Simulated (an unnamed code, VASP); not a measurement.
One calculation of NaTaO, two programs

```xyz
3
Lattice="3.4497 0.0000 0.0000 -1.7248 2.9875 0.0000 0.0000 0.0000 5.6360" Properties=species:S:1:pos:R:3 pbc="T T T"
Na    0.0000    0.0000    2.8180
Ta    1.7248    0.9958    0.0000
O     0.0000    0.0000    0.0000
```

Alike in both runs: functional PBE; k mesh 6 × 6 × 5; occupations gaussian, width 0.2 eV; no spin polarisation.

The unnamed code relaxed the structure, and its values are those at the end. VASP's run is a single point on that final structure, the one shown.

```csv
,VASP,unnamed code
version,VASP 6.6.1,unnamed code
potentials or method,"VASP PAW PBE potentials, release 64 (Na_pv, Ta_pv, O)","scalar-relativistic, plane waves, PAW"
plane-wave cutoff (eV),600,420
valence electrons in the cell,24,28
```

```tsv
	VASP	unnamed code	unnamed code less VASP
gap on the k mesh at the Fermi level (eV)	none	none	-
pressure (GPa)	0.3	0.1	-0.24
```

A gap of «none» marks a metal or a gap that the smearing closes. VASP's potentials hold 24 valence electrons a cell and the unnamed code's 28, so a difference there can come from the potentials and not from the codes.

Neither program's run includes spin-orbit coupling.

How long it took:

|  | unnamed code | VASP |
| --- | --- | --- |
| wall time | 33 s | not given |
| run on | 1 thread | 1 core |
| processor | Arm Neoverse V1 | Intel Xeon 8259CL |
| launch command | `dft run input.yaml --threads 1 --pin off --max-ram 2560MiB --backend cpu --events-out ev --progress --plain --runs-dir out` | `mpirun -np 1 vasp_std > vasp.out` |

Each run was timed once on a host shared with other jobs, which can slow it. The unnamed code's time covers its whole relaxation, of 14 steps. The unnamed code was a development build.
